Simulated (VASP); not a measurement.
Hf3F: single point with LDA

System: Hf3F, a slab with vacuum.

```xyz
4
Lattice="3.0829 0.0000 0.0000 0.0000 3.0829 0.0000 0.0000 0.0000 21.0928" Properties=species:S:1:pos:R:3 pbc="T T T"
Hf    1.5415    1.5415    4.0000
Hf    0.0000    0.0000    6.0480
Hf    1.5415    1.5415    8.0928
F     3.0829    3.0829    8.4428
```

* Program: VASP 6.6.1
* Task: single point
* Functional: LDA
* Potentials or basis: VASP PAW LDA potentials, release 64 (Hf_pv, F)
* Cutoff: 520 eV
* k mesh: 9 × 9 × 1
* Occupations: gaussian, width 0.1 eV
* Spin: no spin polarisation

```
Largest force          : 1.700 eV/Å
Band gap on the k mesh : zero (an odd number of electrons rules out a gap without spin polarisation)
```

Forces in eV/Å, atoms in the order of the input:
```
Hf   0.000  0.000  0.092
Hf   0.000  0.000 -1.574
Hf   0.000  0.000 -0.218
F    0.000  0.000  1.700
```

Levels at points of the mesh, in eV from the Fermi level:
```
           k point  band 16  band 17  band 18  band 19  band 20  band 21  band 22  band 23
(0.00, 0.00, 0.00)    -3.50    -1.55    -1.54     0.03     0.52     0.65     1.11     1.11
```

It took 2.1 min on 1 thread of Intel(R) Xeon(R) Platinum 8488C (Sapphire Rapids), with other jobs on the host, peak memory 0.26 GiB.

Caveat: spin-orbit coupling is left out, which moves the levels of the heavy elements.
